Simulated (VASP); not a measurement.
Here is a VASP 6.6.1 calculation.

Contents of INCAR:

```
SYSTEM = Hf12HC12
ALGO = Normal
DIPOL = 0.5 0.5 0.320
EDIFF = 1E-6
ENCUT = 520
GGA = PE
IDIPOL = 3
ISIF = 2
ISMEAR = 0
LASPH = .True.
LCHARG = .False.
LDIPOL = .True.
LREAL = Auto
LWAVE = .False.
NBANDS = 102
NELM = 100
PREC = Accurate
SIGMA = 0.1
```

Contents of KPOINTS:

```
k-points
0
Gamma
  4 4 1
  0 0 0
```

The input POSCAR:

```
Hf12HC12
1.0
    6.5782051141      0.0000000000      0.0000000000
    0.0000000000      6.5782051141      0.0000000000
    0.0000000000      0.0000000000     20.0841322453
Hf C H
12 12 1
Direct
    0.0000000000      0.0000000000      0.1991622018
    0.0000000000      0.5000000000      0.1991622018
    0.5000000000      0.0000000000      0.1991622018
    0.5000000000      0.5000000000      0.1991622018
    0.2500000000      0.2500000000      0.3119533864
    0.2500000000      0.7500000000      0.3119533864
    0.7500000000      0.2500000000      0.3119533864
    0.7500000000      0.7500000000      0.3119533864
    0.0000000000      0.0000000000      0.4231522706
    0.0000000000      0.5000000000      0.4231522706
    0.5000000000      0.0000000000      0.4231522706
    0.5000000000      0.5000000000      0.4231522706
    0.2500000000      0.2500000000      0.1991622018
    0.2500000000      0.7500000000      0.1991622018
    0.7500000000      0.2500000000      0.1991622018
    0.7500000000      0.7500000000      0.1991622018
    0.0000000000      0.0000000000      0.3115316063
    0.0000000000      0.5000000000      0.3115316063
    0.5000000000      0.0000000000      0.3115316063
    0.5000000000      0.5000000000      0.3115316063
    0.2500000000      0.2500000000      0.4274086697
    0.2500000000      0.7500000000      0.4274086697
    0.7500000000      0.2500000000      0.4274086697
    0.7500000000      0.7500000000      0.4274086697
    0.3750000000      0.5000000000      0.5109408395
```

Potentials or basis: VASP PAW PBE potentials, release 64 (Hf_pv, C, H).

The run is started by

```sh
$ cat potpaw_PBE.64/Hf_pv/POTCAR potpaw_PBE.64/C/POTCAR potpaw_PBE.64/H/POTCAR > POTCAR
$ mpirun -np 1 vasp_std > vasp.out
```

Problem. Predict the largest force.

Solution. 1.589 eV/Å.

Problem. Estimate the band gap on the k mesh.

Solution. Zero (an odd number of electrons rules out a gap without spin polarisation).

Forces in eV/Å, atoms in the order of the input:
```
Hf   0.063  0.000  0.912
Hf   0.035  0.000  0.666
Hf  -0.042  0.000  0.710
Hf  -0.038  0.000  0.735
Hf   0.098  0.110  0.127
Hf   0.098 -0.110  0.127
Hf   0.100 -0.143  0.080
Hf   0.100  0.143  0.080
Hf   0.304  0.000  0.110
Hf   0.134  0.000  0.509
Hf  -0.171  0.000  0.156
Hf   0.506  0.000  1.506
C   -0.011  0.006 -0.720
C   -0.011 -0.006 -0.720
C   -0.022  0.023 -0.686
C   -0.022 -0.023 -0.686
C   -0.110  0.000 -0.278
C   -0.023  0.000 -0.045
C    0.048  0.000 -0.121
C   -0.284  0.000 -0.692
C   -0.336 -0.813 -0.542
C   -0.336  0.813 -0.542
C    0.082  0.004 -0.350
C    0.082 -0.004 -0.350
H   -0.244  0.000  0.013
```

Caveat: spin-orbit coupling is left out, which moves the levels of the heavy elements; an odd number of electrons without spin polarisation forces a metal; a magnetic or distorted state may lie lower.

The PBE single point behind this (25 atoms in its input) needed 42 min of wall time on one MPI rank of Intel Xeon Platinum 8488C (Sapphire Rapids). The host was shared with other jobs, which can slow a run.
